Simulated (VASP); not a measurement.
# Co (P6/mmm) in VASP: a series of runs, part 2 of 2

VASP 6.6.1.

### 4 Single point, LDA (volume scaled by 0.92)

Input file INCAR:

```
SYSTEM = Co
  PREC = Accurate
  ENCUT = 600
  EDIFF = 1E-6
  ISMEAR = -1
  SIGMA = 0.1
  LREAL = .False.
  LASPH = .True.
  NELM = 120
  ALGO = Normal
  ISIF = 2
  LWAVE = .False.
  LCHARG = .False.
  NBANDS = 20
  GGA_COMPAT = .False.
```

Input file KPOINTS:

```
regular mesh
0
Gamma
  11 11 15
  0 0 0
```

Input file POSCAR:

```
Co
1.0
    3.7119436788      0.0000000000      0.0000000000
   -1.8559718394      3.2146375233      0.0000000000
    0.0000000000      0.0000000000      2.2724329214
Co
3
Direct
    0.0000000000      0.0000000000      0.0000000000
    0.3333333333      0.6666666667      0.5000000000
    0.6666666667      0.3333333333      0.5000000000
```

Potentials or basis: VASP PAW LDA potentials, release 64 (Co).

Run with:

```bash
cat potpaw_LDA.64/Co/POTCAR > POTCAR
mpirun -np 1 vasp_std > vasp.out
```

OUTCAR:

```text
SYSTEM = Co
   PREC = Accurate
   ENCUT = 600
   EDIFF = 1E-6
   ISMEAR = -1
   LREAL = .False.
   LASPH = .True.
   NELM = 120
   ISIF = 2

 ion  position               nearest neighbor table
   1  0.000  0.000  0.000-   2 2.43   3 2.43   2 2.43   3 2.43   3 2.43   3 2.43   2 2.43   2 2.43
                             3 2.43   3 2.43   2 2.43   2 2.43
   2  0.333  0.667  0.500-   3 2.14   3 2.14   3 2.14   1 2.43   1 2.43   1 2.43   1 2.43   1 2.43
                             1 2.43   3 3.12   3 3.12   3 3.12   3 3.12   3 3.12   3 3.12
   3  0.667  0.333  0.500-   2 2.14   2 2.14   2 2.14   1 2.43   1 2.43   1 2.43   1 2.43   1 2.43
                             1 2.43   2 3.12   2 3.12   2 3.12   2 3.12   2 3.12   2 3.12

  LATTYP: Found a hexagonal cell.
 ALAT       =     3.7119436788
 C/A-ratio  =     0.6121948817

  Lattice vectors:

 A1 = (   3.7119436788,   0.0000000000,   0.0000000000)
 A2 = (  -1.8559718394,   3.2146375233,   0.0000000000)
 A3 = (   0.0000000000,   0.0000000000,   2.2724329214)

Analysis of symmetry for initial positions (statically):
=====================================================================
 Subroutine PRICEL returns:
 Original cell was already a primitive cell.

 Routine SETGRP: Setting up the symmetry group for a
 hexagonal supercell.

 Subroutine GETGRP returns: Found 24 space group operations
 (whereof 24 operations were pure point group operations)
 out of a pool of 24 trial point group operations.

The static configuration has the point symmetry D_6h.

Analysis of symmetry for dynamics (positions and initial velocities):
=====================================================================
 Subroutine PRICEL returns:
 Original cell was already a primitive cell.

 Routine SETGRP: Setting up the symmetry group for a
 hexagonal supercell.

 Subroutine GETGRP returns: Found 24 space group operations
 (whereof 24 operations were pure point group operations)
 out of a pool of 24 trial point group operations.
[... 119 lines left out ...]
   EFERMI_NEDOS =   21; number of points for ismear=-14 and -15
   IALGO  =     38    algorithm
   IMIX   =      4    mixing-type and parameters
     AMIX     =   0.40;   BMIX     =  1.00
     AMIX_MAG =   1.60;   BMIX_MAG =  1.00
  volume/ion in A,a.u.               =       9.04        61.00
  Fermi-wavevector in a.u.,A,eV,Ry     =   1.634762  3.089253 36.360857  2.672448
  Thomas-Fermi vector in A             =   2.726347
   LORBIT       =      0    0 simple, 1 ext, 2 COOP (PROOUT), +10 PAW based schemes
   GGA     = CA    functional components
   LHFCALC =     F    Hartree Fock is set to
   AEXX    =    0.0000 exact exchange contribution
   IVDW    =     0    specifies the selected vdW correction
   LEPSILON=     F    determine dielectric tensor
   LRPA    =     F    only Hartree local field effects (RPA)
 non-spin polarized calculation
  energy-cutoff  :      600.00
  volume of cell :       27.12
 maximum number of plane-waves:       939
 NGX is ok and might be reduce to    30
   NGX = 15   NGY = 15   NGZ =  9

 number of electron      26.9999993 magnetization

 Free energy of the ion-electron system (eV)
  ---------------------------------------------------
  ext. energy  EPLUGINS =         0.00000000
  ---------------------------------------------------
  free energy    TOTEN  =       -23.58237137 eV

  energy without entropy =      -23.33695980  energy(sigma->0) =      -23.45966559

 E-fermi :  12.9093     XC(G=0): -14.8472

 val. band max:       12.9079699332   @ k =   0.3636   0.0909   0.1333
 cond. band min:      12.9126077959   @ k =   0.1818   0.1818   0.3333
 fundamental gap:      0.0046378627
 Fermi energy:        12.9092767623

 k-point     1 :       0.0000    0.0000    0.0000
  band No.  band energies     occupation
      1       2.8850      2.00000
      2       7.7032      2.00000
      3       9.3499      2.00000
      4       9.3499      2.00000
      5       9.3634      2.00000
      6       9.3634      2.00000
[... 541 lines left out ...]
     19      22.7717      0.00000
     20      24.4886      0.00000

 [... further k-points ...]

------------------------ aborting loop because EDIFF is reached ----------------------------------------

  FORCE on cell =-STRESS in cart. coord.  units (eV):
  Direction    XX          YY          ZZ          XY          YZ          ZX
  --------------------------------------------------------------------------------------
  -------------------------------------------------------------------------------------
  Total        4.8833638      4.8833638      4.7018477      0.0000000      0.0000000      0.0000000
  in kB      288.5394519    288.5394519    277.8143504      0.0000000      0.0000000      0.0000000
  external PRESSURE =     284.9644181 kB  Pullay stress =       0.0000000 kB

 VOLUME and BASIS-vectors are now :
 -----------------------------------------------------------------------------
  energy-cutoff  :      600.00
  volume of cell :       27.12
      direct lattice vectors                 reciprocal lattice vectors
     3.711943679  0.000000000  0.000000000     0.269400639  0.155538532  0.000000000
    -1.855971839  3.214637523  0.000000000     0.000000000  0.311077063  0.000000000
     0.000000000  0.000000000  2.272432921     0.000000000  0.000000000  0.440056994

 POSITION                                       TOTAL-FORCE (eV/Angst)
 -----------------------------------------------------------------------------------
      0.00000      0.00000      0.00000        -0.000000      0.000000      0.000000
     -0.00000      2.14309      1.13622        -0.000000      0.000000     -0.000000
      1.85597      1.07155      1.13622         0.000000      0.000000      0.000000
 -----------------------------------------------------------------------------------
    total drift:                               -0.000000      0.000000      0.000000

  FREE ENERGIE OF THE ION-ELECTRON SYSTEM (eV)
  ---------------------------------------------------
  free  energy   TOTEN  =       -23.5823713676 eV

  energy  without entropy=      -23.3369598026  energy(sigma->0) =      -23.45966559
```

stdout:

```text
POSCAR found type information on POSCAR Co
 POSCAR found :  1 types and       3 ions
 scaLAPACK will be used
 LDA part: xc-table for (Slater(with rela. corr.)+CA(PZ))
 , standard interpolation
 POSCAR, INCAR and KPOINTS ok, starting setup
 FFT: planning ... GRIDC
 FFT: planning ... GRID_SOFT
 FFT: planning ... GRID
 WAVECAR not read
 entering main loop
```

It took 61 s on 1 thread of Intel Xeon 6975P-C, shared host; peak memory 0.18 GiB.

What came out:

| Quantity | Value |
| --- | --- |
| Free energy | -23.5824 eV |
| Pressure | 28.5 GPa |

Levels at points of the mesh, in eV from the Fermi level:
| k point | band 11 | band 12 | band 13 | band 14 | band 15 | band 16 | band 17 | band 18 |
| --- | --- | --- | --- | --- | --- | --- | --- | --- |
| (0.00, 0.00, 0.00) | -1.22 | -1.22 | -1.19 | -1.19 | 0.57 | 0.57 | 7.98 | 7.98 |

Caveat: the run has no spin polarisation. Spin polarisation is off, so any magnetic state and its effect on volume and gap are missing.

### 5 The runs side by side

```csv
spin,cell,cutoff (eV),smearing,gap on the mesh (eV),pressure (GPa)
"collinear, ferromagnetic start","a = 3.803, b = 3.803, c = 2.345 Å, angles 90.0, 90.0, 120.0°, 3 atoms",520,fermi-dirac 0.05 eV,none,9.2
off,"a = 3.657, b = 3.657, c = 2.239 Å, angles 90.0, 90.0, 120.0°, 3 atoms",600,fermi-dirac 0.1 eV,none,49.1
off,"a = 3.712, b = 3.712, c = 2.272 Å, angles 90.0, 90.0, 120.0°, 3 atoms",600,fermi-dirac 0.1 eV,none,28.5
```

Alike in all rows: task single point; level LDA; potentials or basis VASP PAW LDA potentials, release 64 (Co); k mesh 11 × 11 × 15.

Total energies depend on the potentials used, so only differences within one code and one set of settings carry meaning.
